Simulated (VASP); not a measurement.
# NiN2 (Pnnm) in VASP: notebook

The runs below take NiN2 through single point, relaxation of cell and atoms, with PBE.

Everything below comes from runs of VASP 6.6.1. Logs are shortened: lines on timing, memory, paths and dates and some standing lists are left out, and cuts for length are marked.

**1. The cell of the first run**

It takes space group Pnnm (No. 58, orthorhombic). The conventional cell has a = 3.752 Å, b = 4.632 Å, c = 2.866 Å, α = 90.00°, β = 90.00°, γ = 90.00°. Ni (site symmetry 2/m) has 6 N at 1.99 to 2.03 Å within 2.6 Å. N (site symmetry m) has 1 N at 1.27 Å within 1.7 Å.

**2. Single point, PBE**

INCAR

```
SYSTEM = NiN2
PREC = Accurate
ENCUT = 520
EDIFF = 1E-7
ISMEAR = 0
SIGMA = 0.1
LREAL = .False.
LASPH = .True.
NELM = 100
ALGO = Normal
ISIF = 2
LWAVE = .False.
LCHARG = .False.
GGA = PE
NBANDS = 29
```

KPOINTS

```
Automatic mesh
0
Gamma
  4 4 6
  0 0 0
```

POSCAR

```
NiN2
1.0
    3.7521231753      0.0000000000      0.0000000000
    0.0000000000      4.6318035590      0.0000000000
    0.0000000000      0.0000000000      2.8657805175
Ni N
2 4
Direct
    0.5000000000      0.5000000000      0.5000000000
    0.0000000000      0.0000000000      0.0000000000
    0.3674578402      0.9154561392      0.5000000000
    0.8674578402      0.5845438608      0.0000000000
    0.6325421598      0.0845438608      0.5000000000
    0.1325421598      0.4154561392      0.0000000000
```

Potentials or basis: VASP PAW PBE potentials, release 64 (Ni, N).

Started as:

```console
cat potpaw_PBE.64/Ni/POTCAR potpaw_PBE.64/N/POTCAR > POTCAR
mpirun -np 1 vasp_std > vasp.out
```

OUTCAR:

```text
SYSTEM = NiN2
   PREC = Accurate
   ENCUT = 520
   EDIFF = 1E-7
   ISMEAR = 0
   LREAL = .False.
   LASPH = .True.
   NELM = 100
   ISIF = 2
   GGA = PE

 ion  position               nearest neighbor table
   1  0.500  0.500  0.500-   3 1.99   5 1.99   4 2.03   6 2.03   4 2.03   6 2.03
   2  0.000  0.000  0.000-   4 1.99   6 1.99   5 2.03   3 2.03   3 2.03   5 2.03
   3  0.367  0.915  0.500-   5 1.27   1 1.99   2 2.03   2 2.03
   4  0.867  0.585  0.000-   6 1.27   2 1.99   1 2.03   1 2.03
   5  0.633  0.085  0.500-   3 1.27   1 1.99   2 2.03   2 2.03
   6  0.133  0.415  0.000-   4 1.27   2 1.99   1 2.03   1 2.03

  LATTYP: Found a simple orthorhombic cell.
 ALAT       =     2.8657805175
 B/A-ratio  =     1.3092849059
 C/A-ratio  =     1.6162450441

  Lattice vectors:

 A1 = (   0.0000000000,   0.0000000000,   2.8657805175)
 A2 = (   3.7521231753,   0.0000000000,   0.0000000000)
 A3 = (   0.0000000000,   4.6318035590,   0.0000000000)

Analysis of symmetry for initial positions (statically):
=====================================================================
 Subroutine PRICEL returns:
 Original cell was already a primitive cell.

 Routine SETGRP: Setting up the symmetry group for a
 simple orthorhombic supercell.

 Subroutine GETGRP returns: Found  8 space group operations
 (whereof  4 operations were pure point group operations)
 out of a pool of  8 trial point group operations.

The static configuration has the point symmetry C_2h.
 The point group associated with its full space group is D_2h.

Analysis of symmetry for dynamics (positions and initial velocities):
=====================================================================
 Subroutine PRICEL returns:
 Original cell was already a primitive cell.

 Routine SETGRP: Setting up the symmetry group for a
 simple orthorhombic supercell.

 Subroutine GETGRP returns: Found  8 space group operations
 (whereof  4 operations were pure point group operations)
 out of a pool of  8 trial point group operations.

The dynamic configuration has the point symmetry C_2h.
 The point group associated with its full space group is D_2h.

 Subroutine INISYM returns: Found  8 space group operations
 (whereof  4 operations are pure point group operations),
 and found     1 'primitive' translations

----------------------------------------------------------------------------------------

                                     Primitive cell

  volume of cell :      49.8047

  direct lattice vectors                    reciprocal lattice vectors
     3.752123175  0.000000000  0.000000000     0.266515771  0.000000000  0.000000000
     0.000000000  4.631803559  0.000000000     0.000000000  0.215898621  0.000000000
     0.000000000  0.000000000  2.865780518     0.000000000  0.000000000  0.348945076

  length of vectors
     3.752123175  4.631803559  2.865780518     0.266515771  0.215898621  0.348945076

  position of ions in fractional coordinates (direct lattice)
     0.500000000  0.500000000  0.500000000
     0.000000000  0.000000000  0.000000000
     0.367457840  0.915456139  0.500000000
     0.867457840  0.584543861  0.000000000
     0.632542160  0.084543861  0.500000000
     0.132542160  0.415456139  0.000000000

  ion indices of the primitive-cell ions
   primitive index   ion index
                 1           1
                 2           2
                 3           3
                 4           4
                 5           5
                 6           6

----------------------------------------------------------------------------------------

 KPOINTS: Automatic mesh

Automatic generation of k-mesh.
 Grid dimensions read from file:
 generate k-points for:    4    4    6

 Generating k-lattice:

  Cartesian coordinates                     Fractional coordinates (reciprocal lattice)
     0.066628943  0.000000000  0.000000000     0.250000000  0.000000000  0.000000000
     0.000000000  0.053974655  0.000000000     0.000000000  0.250000000  0.000000000
     0.000000000  0.000000000  0.058157513     0.000000000  0.000000000  0.166666667

  Length of vectors
     0.066628943  0.053974655  0.058157513

  Shift w.r.t. Gamma in fractional coordinates (k-lattice)
     0.000000000  0.000000000  0.000000000

 Subroutine IBZKPT returns following result:
 ===========================================

 Found     36 irreducible k-points:

 Following reciprocal coordinates:
            Coordinates               Weight
  0.000000  0.000000  0.000000      1.000000
  0.250000  0.000000  0.000000      2.000000
  0.500000  0.000000  0.000000      1.000000
  0.000000  0.250000  0.000000      2.000000
  0.250000  0.250000  0.000000      4.000000
  0.500000  0.250000  0.000000      2.000000
[... 16 lines left out ...]
  0.250000  0.250000  0.333333      8.000000
  0.500000  0.250000  0.333333      4.000000
 [... further k-points ...]
   k-points           NKPTS =     36   k-points in BZ     NKDIM =     36   number of bands    NBANDS=     29
   number of dos      NEDOS =    301   number of ions     NIONS =      6
   total plane-waves  NPLWV =  24192
   dimension x,y,z NGX =    28 NGY =   36 NGZ =   24
   dimension x,y,z NGXF=    56 NGYF=   72 NGZF=   48
   ions per type =               2   4
   NGX,Y,Z   is equivalent  to a cutoff of  12.41, 12.92, 13.92 a.u.
   NGXF,Y,Z  is equivalent  to a cutoff of  24.81, 25.84, 27.85 a.u.
 SYSTEM =  NiN2
   PREC   = accura    normal or accurate (medium, high low for compatibility)
   ISTART =      0    job   : 0-new  1-cont  2-samecut
   ICHARG =      2    charge: 1-file 2-atom 10-const
   ISPIN  =      1    spin polarized calculation?
   LNONCOLLINEAR =      F non collinear calculations
   LSORBIT =      F    spin-orbit coupling
   LASPH  =      T    aspherical Exc in radial PAW
   ENCUT  =  520.0 eV  38.22 Ry    6.18 a.u.   6.98  8.61  5.33*2*pi/ulx,y,z
   NELM   =    100;   NELMIN=  2; NELMDL= -5     # of ELM steps
   EDIFF  = 0.1E-06   stopping-criterion for ELM
   LREAL  =      F    real-space projection
   EDIFFG = 0.1E-05   stopping-criterion for IOM
   NSW    =      0    number of steps for IOM
   IBRION =     -1    ionic relax: 0-MD 1-quasi-New 2-CG
   NFREE  =      0    steps in history (QN), initial steepest desc. (CG)
   ISIF   =      2    stress and relaxation
   ISYM   =      2    0-nonsym 1-usesym 2-fastsym
   POTIM  = 0.5000    time-step for ionic-motion
   TEBEG  =    0.0;   TEEND  =   0.0 temperature during run
   PSTRESS=    0.0 pullay stress
   NELECT =      40.0000    total number of electrons
   NUPDOWN=      -1.0000    fix difference up-down
   EMIN   =  10.00;   EMAX   =-10.00  energy-range for DOS
   EFERMI =   0.00;   METHOD = LEGACY
   ISMEAR =     0;   SIGMA  =   0.10  broadening in eV -4-tet -1-fermi 0-gaus
   EFERMI_NEDOS =   21; number of points for ismear=-14 and -15
   IALGO  =     38    algorithm
   IMIX   =      4    mixing-type and parameters
     AMIX     =   0.40;   BMIX     =  1.00
     AMIX_MAG =   1.60;   BMIX_MAG =  1.00
  volume/ion in A,a.u.               =       8.30        56.02
  Fermi-wavevector in a.u.,A,eV,Ry     =   1.521732  2.875656 31.506571  2.315668
  Thomas-Fermi vector in A             =   2.630407
   LORBIT       =      0    0 simple, 1 ext, 2 COOP (PROOUT), +10 PAW based schemes
   GGA     = PE    functional components
   LHFCALC =     F    Hartree Fock is set to
   AEXX    =    0.0000 exact exchange contribution
   IVDW    =     0    specifies the selected vdW correction
   LEPSILON=     F    determine dielectric tensor
   LRPA    =     F    only Hartree local field effects (RPA)
 non-spin polarized calculation
 Gauss-broadening in eV      SIGMA  =   0.10
  energy-cutoff  :      520.00
  volume of cell :       49.80
 maximum number of plane-waves:      1360
 NGX is ok and might be reduce to    28
   NGX = 13   NGY = 17   NGZ = 11

 number of electron      40.0000006 magnetization

 Free energy of the ion-electron system (eV)
  ---------------------------------------------------
  ext. energy  EPLUGINS =         0.00000000
  ---------------------------------------------------
  free energy    TOTEN  =       -42.73603400 eV

  energy without entropy =      -42.72340440  energy(sigma->0) =      -42.72971920

 E-fermi :   7.9949     XC(G=0): -12.6007

 val. band max:        7.9765127905   @ k =   0.2500   0.2500   0.3333
 cond. band min:       8.0164013468   @ k =   0.2500   0.2500   0.3333
 fundamental gap:      0.0398885563
 Fermi energy:         7.9949059189

 k-point     1 :       0.0000    0.0000    0.0000
  band No.  band energies     occupation
      1     -14.0442      2.00000
      2     -13.0703      2.00000
      3      -3.7144      2.00000
      4      -3.0346      2.00000
      5      -0.6501      2.00000
      6       0.2694      2.00000
[... 21 lines left out ...]
     28      18.1160      0.00000
     29      20.8751      0.00000

 k-point     2 :       0.2500    0.0000    0.0000
  band No.  band energies     occupation
      1     -13.8301      2.00000
      2     -13.1191      2.00000
      3      -3.9404      2.00000
      4      -3.8741      2.00000
      5      -1.2585      2.00000
      6       0.4275      2.00000
[... 21 lines left out ...]
     28      19.4192      0.00000
     29      19.4495      0.00000

 k-point     3 :       0.5000    0.0000    0.0000
  band No.  band energies     occupation
      1     -13.3900      2.00000
      2     -13.3900      2.00000
      3      -4.3779      2.00000
      4      -4.3779      2.00000
      5      -0.7987      2.00000
      6      -0.7987      2.00000
[... 21 lines left out ...]
     28      18.1628      0.00000
     29      20.5472      0.00000

 k-point     4 :       0.0000    0.2500    0.0000
  band No.  band energies     occupation
      1     -13.8948      2.00000
      2     -13.2016      2.00000
      3      -3.7368      2.00000
      4      -3.1613      2.00000
      5      -0.8794      2.00000
      6      -0.2404      2.00000
[... 21 lines left out ...]
     28      19.0213      0.00000
     29      21.0446      0.00000

 k-point     5 :       0.2500    0.2500    0.0000
  band No.  band energies     occupation
      1     -13.7080      2.00000
      2     -13.1996      2.00000
      3      -4.2918      2.00000
      4      -3.9704      2.00000
      5      -1.0212      2.00000
      6       0.7705      2.00000
[... 21 lines left out ...]
     28      19.1154      0.00000
     29      20.0056      0.00000
[... 510 lines left out ...]
     28      19.5608      0.00000
     29      20.5922      0.00000

 k-point    22 :       0.0000    0.2500    0.3333
  band No.  band energies     occupation
      1     -13.3305      2.00000
      2     -12.9549      2.00000
      3      -3.4586      2.00000
      4      -3.2285      2.00000
      5      -0.9047      2.00000
      6      -0.2483      2.00000
[... 21 lines left out ...]
     28      18.9063      0.00000
     29      20.5356      0.00000

 k-point    23 :       0.2500    0.2500    0.3333
  band No.  band energies     occupation
      1     -13.2372      2.00000
      2     -12.9686      2.00000
      3      -3.6550      2.00000
      4      -3.5233      2.00000
      5      -0.8863      2.00000
      6       0.3515      2.00000
[... 21 lines left out ...]
     28      19.5184      0.00000
     29      20.0363      0.00000

 k-point    24 :       0.5000    0.2500    0.3333
  band No.  band energies     occupation
      1     -13.0622      2.00000
      2     -13.0622      2.00000
      3      -3.8292      2.00000
      4      -3.8292      2.00000
      5      -0.1767      2.00000
      6      -0.1767      2.00000
[... 21 lines left out ...]
     28      19.3050      0.00000
     29      20.2613      0.00000

 [... further k-points ...]
[... 5 lines left out ...]
  --------------------------------------------------------------------------------------
  -------------------------------------------------------------------------------------
  Total        0.2556989      0.1574465      0.1760000      0.0000000      0.0000000      0.0000000
  in kB        8.2256326      5.0649284      5.6617828      0.0000000      0.0000000      0.0000000
  external PRESSURE =       6.3174480 kB  Pullay stress =       0.0000000 kB

 VOLUME and BASIS-vectors are now :
 -----------------------------------------------------------------------------
  energy-cutoff  :      520.00
  volume of cell :       49.80
      direct lattice vectors                 reciprocal lattice vectors
     3.752123175  0.000000000  0.000000000     0.266515771  0.000000000  0.000000000
     0.000000000  4.631803559  0.000000000     0.000000000  0.215898621  0.000000000
     0.000000000  0.000000000  2.865780518     0.000000000  0.000000000  0.348945076

 POSITION                                       TOTAL-FORCE (eV/Angst)
 -----------------------------------------------------------------------------------
      1.87606      2.31590      1.43289         0.000000     -0.000000      0.000000
      0.00000      0.00000      0.00000         0.000000     -0.000000      0.000000
      1.37875      4.24021      1.43289         0.048714      0.041398      0.000000
      3.25481      2.70749      0.00000         0.048714     -0.041398      0.000000
      2.37338      0.39159      1.43289        -0.048714     -0.041398     -0.000000
      0.49731      1.92431      0.00000        -0.048714      0.041398      0.000000
 -----------------------------------------------------------------------------------
    total drift:                                0.000000      0.000000      0.000000

  FREE ENERGIE OF THE ION-ELECTRON SYSTEM (eV)
  ---------------------------------------------------
  free  energy   TOTEN  =       -42.7360339958 eV

  energy  without entropy=      -42.7234044045  energy(sigma->0) =      -42.72971920
```

It took 28 s on 1 thread of Intel Xeon 6975P-C (Granite Rapids), shared host; peak memory 0.18 GiB.

Results:

```
Free energy            : -42.7360 eV
Pressure               : 0.6 GPa
Largest force          : 0.064 eV/Å
Band gap on the k mesh : zero (band 20 reaches 8.04 eV, above the bottom of band 21 at 7.83 eV)
```

Forces in eV/Å, atoms in the order of the input:
```
Ni   0.000  0.000  0.000
Ni   0.000  0.000  0.000
N    0.049  0.041  0.000
N    0.049 -0.041  0.000
N   -0.049 -0.041  0.000
N   -0.049  0.041  0.000
```

Levels at points of the mesh, in eV from the Fermi level:
| k point | band 16 | band 17 | band 18 | band 19 | band 20 | band 21 | band 22 | band 23 | band 24 | band 25 |
| --- | --- | --- | --- | --- | --- | --- | --- | --- | --- | --- |
| (0.00, 0.00, 0.00) | -2.26 | -2.03 | -1.86 | -1.85 | -1.75 | 0.87 | 3.67 | 3.83 | 4.14 | 8.39 |
| (0.50, 0.00, 0.00) | -2.11 | -1.74 | -1.74 | -0.37 | -0.37 | 1.70 | 1.70 | 2.28 | 2.28 | 7.55 |
| (0.00, 0.50, 0.00) | -2.09 | -1.59 | -1.59 | -1.01 | -1.01 | 0.85 | 0.85 | 3.52 | 3.52 | 7.78 |
| (0.50, 0.50, 0.00) | -1.84 | -0.20 | -0.20 | 0.04 | 0.04 | 0.32 | 0.32 | 1.26 | 1.26 | 8.23 |
| (0.00, 0.00, 0.50) | -2.12 | -1.33 | -1.33 | -0.21 | -0.21 | 0.20 | 0.20 | 1.49 | 1.49 | 9.31 |
| (0.50, 0.00, 0.50) | -2.33 | -1.88 | -1.88 | -1.07 | -1.07 | 1.09 | 1.09 | 3.79 | 3.79 | 10.09 |
| (0.00, 0.50, 0.50) | -1.32 | -1.27 | -1.27 | -0.36 | -0.36 | -0.16 | -0.16 | 0.20 | 0.20 | 10.33 |
| (0.50, 0.50, 0.50) | -2.07 | -1.45 | -1.45 | -1.24 | -1.24 | 1.47 | 1.47 | 2.75 | 2.75 | 8.32 |

Caveat: the k points lie up to 0.42 Å⁻¹ apart; the run has no spin polarisation. Spin polarisation is off, so any magnetic state and its effect on volume and gap are missing.

[end of part 1 of 2]
